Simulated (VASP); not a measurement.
Runs of VASP 6.6.1 on Ni. The structure is cubic, space group Fm-3m (No. 225). Conventional cell: a = 3.546 Å, b = 3.546 Å, c = 3.546 Å, α = 90.00°, β = 90.00°, γ = 90.00°. Within 3.3 Å of Ni (site symmetry m-3m) lie 12 Ni at 2.51 Å. 

| fixed moment (μB) | pressure (GPa) | moment (μB) |
| --- | --- | --- |
| 1.61 | 8.9 | 1.61 |
| 0.46 | -5.0 | 0.46 |
| 0.23 | (b) | 0.23 |
| 1.38 | 4.4 | 1.38 |
| 1.15 | (a) | 1.15 |

Alike in all rows: task single point; level PBE; potentials or basis VASP PAW PBE potentials, release 64 (Ni); spin collinear, ferromagnetic start; cell as given; k mesh 11 × 11 × 11; cutoff (eV) 600; smearing gaussian 0.1 eV.

**Question.** Estimate the missing entries.

**Answer.** (a) 0.6; (b) -5.3.

Caveats: the total moment is fixed, so each spin has its own Fermi level and the state may be an excited one; the cell stands under pressure (at least some runs); the cell stands under tension (at least some runs).

Cost: 5 timed runs behind this (PBE single point) took 13 to 22 s of wall time each (median 20 s), on one MPI rank of various AMD EPYC and Intel Xeon processors. Launch command: `mpirun -np 1 vasp_std > vasp.out`. The hosts were shared with other jobs.
